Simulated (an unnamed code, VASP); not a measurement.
**Sc2Al: VASP beside the unnamed code**

POSCAR

```
Sc2Al
1.0
    4.8986562717      0.0000000000      0.0000000000
   -2.4493281358      4.2423607757      0.0000000000
    0.0000000000      0.0000000000      6.1597575432
Sc Al
4 2
Direct
    0.0000000000      0.0000000000      0.0000000000
    0.0000000000      0.0000000000      0.5000000000
    0.3333333333      0.6666666667      0.7500000000
    0.6666666667      0.3333333333      0.2500000000
    0.3333333333      0.6666666667      0.2500000000
    0.6666666667      0.3333333333      0.7500000000
```

INCAR.step1

```
PREC     = Accurate       # precision mode
ENCUT    = 520            # plane-wave cutoff, eV
ISMEAR   = 0              # smearing method
SIGMA    = 0.1            # smearing width, eV
LREAL    = F              # projectors in reciprocal space
LASPH    = T              # aspherical terms in the spheres
NELM     = 80             # most SCF steps
NBANDS   = 34             # bands
GGA      = PE             # functional
ALGO     = Normal         # electronic algorithm
EDIFF    = 1E-4           # SCF threshold, eV
LWAVE    = T              # write WAVECAR
LCHARG   = F              # write CHGCAR
```

File INCAR.step2:

```
PREC     = Accurate       # precision mode
ENCUT    = 520            # plane-wave cutoff, eV
EDIFF    = 1E-6           # SCF threshold, eV
ISMEAR   = 0              # smearing method
SIGMA    = 0.1            # smearing width, eV
LREAL    = F              # projectors in reciprocal space
LASPH    = T              # aspherical terms in the spheres
NELM     = 80             # most SCF steps
ALGO     = Normal         # electronic algorithm
ISIF     = 2              # what is computed and relaxed
LWAVE    = F              # write WAVECAR
LCHARG   = F              # write CHGCAR
METAGGA  = R2SCAN         # meta-GGA
LMIXTAU  = T            
NBANDS   = 34             # bands
ISTART   = 1
```

File KPOINTS:

```
Automatic mesh
0
Gamma
  12 12 6
```

Input for the unnamed code:

```yaml
crystal:
  lattice:
    - [4.8986562717, 0.0, 0.0]
    - [-2.4493281358, 4.2423607757, 0.0]
    - [0.0, 0.0, 6.1597575432]
  atoms:
    - { symbol: Sc, position: [0.0, 0.0, 0.0] }
    - { symbol: Sc, position: [0.0, 0.0, 0.5] }
    - { symbol: Sc, position: [0.3333333333, 0.6666666667, 0.75] }
    - { symbol: Sc, position: [0.6666666667, 0.3333333333, 0.25] }
    - { symbol: Al, position: [0.3333333333, 0.6666666667, 0.25] }
    - { symbol: Al, position: [0.6666666667, 0.3333333333, 0.75] }
basis:
  ecutwfc: 500
kpoints:
  mp_grid: { grid: [12, 12, 6] }
  band_path:
    path:
      - [[0.0, 0.0, 0.0], [0.5, 0.0, 0.0], [0.33333333, 0.33333333, 0.0], [0.0, 0.0, 0.0], [0.0, 0.0, 0.5], [0.5, 0.0, 0.5], [0.33333333, 0.33333333, 0.5], [0.0, 0.0, 0.5]]
      - [[0.5, 0.0, 0.5], [0.5, 0.0, 0.0]]
      - [[0.33333333, 0.33333333, 0.5], [0.33333333, 0.33333333, 0.0]]
    npoints: 14
hamiltonian:
  xc: r2scan
scf:
  occupations: { method: gaussian, width: 0.1 }
  n_extra_bands: 15
output:
  forces: true
  stress: true
  eigenvalues: true
  populations: true
  dos: { projected: true, de: 0.02, nscf_kmesh: { grid: [18, 18, 9] } }
  bader: true
  write_density: true
  write_potential: true
  elf: true
  volumetric_format: npy
```

Alike in both runs: task single point; functional r2SCAN; k mesh 12 × 12 × 6; occupations gaussian, width 0.1 eV; no spin polarisation.

```csv
,VASP,unnamed code
version,VASP 6.6.1,unnamed code
potentials or method,"VASP PAW PBE potentials, release 64 (Sc_sv, Al), cutoff 520 eV","scalar-relativistic, plane waves, PAW"
valence electrons in the cell,50,50
```

```tsv
	VASP	unnamed code	unnamed code less VASP
gap on the k mesh at the Fermi level (eV)	none	none	-
pressure (GPa)	-0.1	-0.3	-0.19
traceless stress, the component that is largest in VASP (GPa)	0.23	0.25	+0.018
```

VASP's potentials were made for PBE, not for r2SCAN. A gap of «none» marks a metal or a gap that the smearing closes. The functional is the same, so the differences come from potentials, cutoffs and numerics.

Cost of the runs:

- unnamed code: 92 s of wall time on 1 thread of an Intel Xeon 6975P-C (Granite Rapids), started by `dft run input.yaml --threads 1 --pin off --max-ram 2560MiB --backend cpu --events-out ev --progress --plain --runs-dir out`.

Each time is that of a single run on a shared host, so it is rough. A run may also have computed things that aren't shown. The unnamed code was a development build.
